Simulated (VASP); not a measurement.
Wanted: the native input for a VASP 6.6.1 run.

| Item | Value |
| --- | --- |
| Task | density of states |
| Functional | PBEsol |
| Potentials or basis | VASP PAW PBE potentials, release 64 (Rb_sv, Cl) |
| Cutoff | 400 eV |
| k mesh | 8 × 8 × 8 |
| Occupations | fermi-dirac, width 0.02 eV |
| Spin | no spin polarisation |
| Dipole correction | no |
| k mesh for the DOS | 12 × 12 × 12 |
| Occupations for the DOS | tetrahedron |
| Further INCAR settings | ALGO = Normal; EDIFF = 1e-06 |

RbCl:

```
CELL_PARAMETERS angstrom
0.00000 3.30871 3.30871
3.30871 0.00000 3.30871
3.30871 3.30871 0.00000
ATOMIC_POSITIONS crystal
Rb 0.00000 0.00000 0.00000
Cl 0.50000 0.50000 0.50000
```

One way to write it, as run:

POSCAR

```
RbCl
1.0
    0.0000000000      3.3087073290      3.3087073290
    3.3087073290      0.0000000000      3.3087073290
    3.3087073290      3.3087073290      0.0000000000
Rb Cl
1 1
Direct
    0.0000000000      0.0000000000      0.0000000000
    0.5000000000      0.5000000000      0.5000000000
```

INCAR.step1

```
SYSTEM = RbCl
PREC = Accurate ; ENCUT = 400
EDIFF = 1E-6 ; ISMEAR = -1
SIGMA = 0.02 ; LREAL = .False.
LASPH = .True. ; NELM = 120
ALGO = Normal ; ISIF = 2
LWAVE = .False. ; LCHARG = .True.
GGA = PS ; NBANDS = 15
GGA_COMPAT = .False. ; NEDOS = 2001
LORBIT = 11
```

KPOINTS.step1

```
Automatic mesh
0
Gamma
  8 8 8
  0 0 0
```

INCAR.step2

```
SYSTEM = RbCl
PREC = Accurate ; ENCUT = 400
EDIFF = 1E-6 ; ISMEAR = -5
SIGMA = 0.02 ; LREAL = .False.
LASPH = .True. ; NELM = 120
ALGO = Normal ; ISIF = 2
LWAVE = .False. ; LCHARG = .False.
GGA = PS ; LORBIT = 10
NEDOS = 1001 ; ICHARG = 11
GGA_COMPAT = .False.
```

KPOINTS.step2

```
Automatic mesh
0
Gamma
  12 12 12
  0 0 0
```

Potentials or basis: VASP PAW PBE potentials, release 64 (Rb_sv, Cl).

The run is started by

```console
$ cat potpaw_PBE.64/Rb_sv/POTCAR potpaw_PBE.64/Cl/POTCAR > POTCAR
$ cp INCAR.step1 INCAR
$ cp KPOINTS.step1 KPOINTS
$ mpirun -np 1 vasp_std > vasp.out
$ cp INCAR.step2 INCAR
$ cp KPOINTS.step2 KPOINTS
$ mpirun -np 1 vasp_std > vasp.out
```

It gave:

```
Valence electrons inside the program's atomic spheres : Rb 7.32; Cl 5.11
```

Run time: 75 s on 1 thread of Intel Xeon 8259CL, with other jobs on the host, peak memory 0.19 GiB.
